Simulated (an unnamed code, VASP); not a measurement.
InSe in VASP and in the unnamed code

INCAR

```
SYSTEM = InSe
  ALGO = Normal
  EDIFF = 1E-6
  ENCUT = 500
  GGA = PS
  GGA_COMPAT = .FALSE.
  ISIF = 2
  ISMEAR = 0
  LASPH = .TRUE.
  LCHARG = .FALSE.
  LREAL = .FALSE.
  LWAVE = .FALSE.
  NBANDS = 48
  NELM = 120
  PREC = Accurate
  SIGMA = 0.1
```

File KPOINTS:

```
k-points
0
G
  6 6 1
  0 0 0
```

POSCAR

```
InSe
1.0
    4.0473293200      0.0000000000      0.0000000000
   -2.0236646600      3.5050900000      0.0000000000
    0.0000000000      0.0000000000     18.0520649100
In Se
4 4
Direct
    0.0000000000      0.0000000000      0.5773936800
    0.0000000000      0.0000000000      0.4226063200
    0.3333333300      0.6666666700      0.9226095100
    0.3333333300      0.6666666700      0.0773904900
    0.6666666700      0.3333333300      0.8530000700
    0.6666666700      0.3333333300      0.1469999300
    0.3333333300      0.6666666700      0.6470157200
    0.3333333300      0.6666666700      0.3529842800
```

Input for the unnamed code:

```yaml
crystal:
  lattice:
    - [4.04732932, 0.0, 0.0]
    - [-2.02366466, 3.50509, 0.0]
    - [0.0, 0.0, 18.05206491]
  atoms:
    - { symbol: In, position: [0.0, 0.0, 0.57739368] }
    - { symbol: In, position: [0.0, 0.0, 0.42260632] }
    - { symbol: In, position: [0.33333333, 0.66666667, 0.92260951] }
    - { symbol: In, position: [0.33333333, 0.66666667, 0.07739049] }
    - { symbol: Se, position: [0.66666667, 0.33333333, 0.85300007] }
    - { symbol: Se, position: [0.66666667, 0.33333333, 0.14699993] }
    - { symbol: Se, position: [0.33333333, 0.66666667, 0.64701572] }
    - { symbol: Se, position: [0.33333333, 0.66666667, 0.35298428] }
basis:
  ecutwfc: 420
kpoints:
  mp_grid: { grid: [6, 6, 1] }
hamiltonian:
  xc: pbesol
scf:
  occupations: { method: gaussian, width: 0.1 }
output:
  forces: true
  stress: true
  eigenvalues: true
```

Alike in both runs: task single point; functional PBEsol; k mesh 6 × 6 × 1; occupations gaussian, width 0.1 eV; no spin polarisation.

```csv
,VASP,unnamed code
version,VASP 6.6.1,unnamed code
potentials or method,"VASP PAW PBE potentials, release 64 (In_d, Se)","scalar-relativistic, plane waves, PAW"
plane-wave cutoff (eV),500,420
valence electrons in the cell,76,116
```

The unnamed code gave:

```
gap on the k mesh at the Fermi level (eV)                     : 0.64
least direct gap on the mesh (eV)                             : 0.64
pressure (GPa)                                                : -0.8
traceless stress, the component that is largest in VASP (GPa) : 0.24
rms of the force components (eV/Å)                            : 0.028
```

Task: Which values does VASP return?

Result: gap on the k mesh at the Fermi level (eV): 0.63; least direct gap on the mesh (eV): 0.63; pressure (GPa): -0.7; traceless stress, the component that is largest in VASP (GPa): 0.23; rms of the force components (eV/Å): 0.037.

VASP's potentials were made for PBE, not for PBEsol. Atom by atom the forces differ by 0.011 eV/Å (rms over components). With one functional, cell and mesh, what is left measures potentials, basis and numerics. VASP's potentials hold 76 valence electrons a cell and the unnamed code's 116, so a difference there can come from the potentials and not from the codes.

How long it took:

- unnamed code: 2.6 s of wall time on 4 threads of an Intel Xeon Platinum 8375C (Ice Lake), started by `dft run input.yaml --threads 4 --pin off --max-ram 10240MiB --backend cpu --events-out ev --progress --plain --runs-dir out`.

Each run was timed once on a shared host, so it is rough. A run may also have computed things that aren't shown. The unnamed code was a development build.
